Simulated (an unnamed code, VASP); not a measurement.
## SiC: VASP beside the unnamed code

```xyz
8
Lattice="3.1699 0.0000 0.0000 -1.5849 2.7452 0.0000 0.0000 0.0000 10.3790" Properties=species:S:1:pos:R:3 pbc="T T T"
Si    0.0000    0.0000   -0.0010
Si    0.0000    1.8301    2.5930
Si    0.0000    0.0000    5.1885
Si    1.5849    0.9151    7.7825
C     0.0000    0.0000    1.9437
C     0.0000    1.8301    4.5460
C     0.0000    0.0000    7.1332
C     1.5849    0.9151    9.7355
```

Change from the starting cell: hydrostatic strain +3.0%.

Alike in both runs: task single point; functional HSE06; k mesh 6 × 6 × 2; no spin polarisation.

|  | VASP | unnamed code |
| --- | --- | --- |
| version | VASP 6.6.1 | unnamed code |
| potentials or method | VASP PAW PBE potentials, release 64 (Si, C) | plane waves, PAW |
| plane-wave cutoff (eV) | 520 | 420 |
| occupations | gaussian, width 0.01 eV | fixed |
| valence electrons in the cell | 32 | 32 |

VASP gave:

```
gap on the k mesh at the Fermi level (eV) : 3.09
pressure (GPa)                            : -18.5
rms of the force components (eV/Å)        : 0.007
```

Task: What did the unnamed code give for the same quantities?

Result: gap on the k mesh at the Fermi level (eV): 3.09; pressure (GPa): -18.2; rms of the force components (eV/Å): 0.007.

Atom by atom the forces differ by 0.001 eV/Å (rms over components). The unnamed code's warnings: stress exchange threshold loose, stress scf threshold loose.

Cost of the runs:

- unnamed code: 18 s of wall time on 1 NVIDIA H100 GPU, with 2 threads of an AMD EPYC 7R13 (Zen 3).

Each run was timed once on a shared host, so it is rough. A time includes anything else that the run computed. The unnamed code was a development build.
